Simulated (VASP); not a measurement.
CdGa15N15 (a cell with a defect): single point with r2SCAN

CdGa15N15 (a cell with a defect):

```
CELL_PARAMETERS angstrom
6.43724 0.00000 0.00000
-3.21862 5.57482 0.00000
0.00000 0.00000 10.48707
ATOMIC_POSITIONS crystal
Ga 0.33988 0.16847 0.20465
Ga 0.13887 0.35191 0.51161
Ga 0.32926 0.16263 0.75618
Ga 0.16386 0.33858 0.99595
Ga 0.34077 0.66899 0.24714
Ga 0.13778 0.78386 0.51185
Ga 0.33984 0.66753 0.75228
Ga 0.16333 0.82827 0.99548
Ga 0.83982 0.16401 0.24518
Ga 0.82664 0.16048 0.75348
Ga 0.67211 0.33854 0.99456
Ga 0.83996 0.67623 0.24426
Ga 0.67347 0.84094 0.50299
Ga 0.82712 0.66380 0.75391
Ga 0.66533 0.83515 0.99972
N 0.17222 0.33856 0.18754
N 0.33076 0.16681 0.94463
N 0.16386 0.33012 0.69070
N 0.34026 0.66873 0.43840
N 0.17116 0.83073 0.18737
N 0.33439 0.66863 0.93738
N 0.16479 0.83052 0.69127
N 0.84634 0.15801 0.43068
N 0.67854 0.33980 0.18987
N 0.83305 0.16690 0.93979
N 0.65818 0.32781 0.70235
N 0.85181 0.70430 0.42833
N 0.66824 0.83454 0.18633
N 0.83254 0.67031 0.93998
N 0.66755 0.83277 0.68843
Cd 0.65124 0.33276 0.49808
```

```json
{
  "Program": "VASP 6.6.1",
  "Task": "single point",
  "Functional": "r2SCAN",
  "Potentials or basis": "VASP PAW PBE potentials, release 64 (Ga_d, N, Cd)",
  "Cutoff": "580 eV",
  "k mesh": "1 × 1 × 1, shifted",
  "Occupations": "fermi-dirac, width 0.01 eV",
  "Spin": "no spin polarisation",
  "Dipole correction": "no",
  "Charge": "2",
  "Further INCAR settings": "LREAL = Auto; ALGO = Normal; EDIFF = 1e-06; NBANDS = 162; ISYM = -1; NELECT = 280.0"
}
```

The largest force is 0.182 eV/Å.

Forces on the atoms (eV/Å):
```
Ga   0.006  0.011 -0.166
Ga  -0.178  0.036  0.011
Ga   0.018  0.020  0.039
Ga   0.008 -0.012 -0.013
Ga   0.015 -0.007 -0.019
Ga  -0.027 -0.147  0.015
Ga   0.010 -0.003  0.049
Ga  -0.004  0.007 -0.011
Ga   0.010  0.015  0.008
Ga  -0.051 -0.001  0.073
Ga   0.004 -0.012 -0.017
Ga   0.014  0.012  0.009
Ga   0.068  0.042 -0.041
Ga  -0.018 -0.030  0.052
Ga   0.015  0.011 -0.011
N    0.030 -0.030 -0.039
N   -0.002  0.004 -0.007
N    0.010  0.025 -0.065
N   -0.068 -0.015  0.062
N   -0.005  0.025 -0.031
N   -0.025  0.000  0.007
N    0.010 -0.016 -0.059
N    0.120 -0.013  0.016
N   -0.048 -0.019 -0.005
N   -0.009  0.013  0.001
N    0.019  0.011  0.147
N    0.048  0.068  0.028
N   -0.003 -0.005 -0.026
N    0.015 -0.004  0.014
N   -0.011 -0.008  0.009
Cd   0.031  0.018 -0.028
```

Levels at points of the mesh, in eV from the Fermi level:
| k point | band 136 | band 137 | band 138 | band 139 | band 140 | band 141 | band 142 | band 143 | band 144 | band 145 |
| --- | --- | --- | --- | --- | --- | --- | --- | --- | --- | --- |
| (0.25, 0.25, 0.25) | -1.03 | -0.91 | -0.71 | -0.48 | -0.29 | 1.41 | 3.60 | 4.05 | 4.23 | 4.49 |

Wall time 12 min on 1 thread of Intel(R) Xeon(R) Platinum 8488C (Sapphire Rapids) (shared host), peak memory 0.6 GiB.

Caveat: the cell carries a net charge on a neutralising background, which shifts energy and pressure; the cell is charged against a uniform background, so pressure and absolute levels hang on convention; the PAW data sets were made with another functional, which shifts forces and pressure a little.
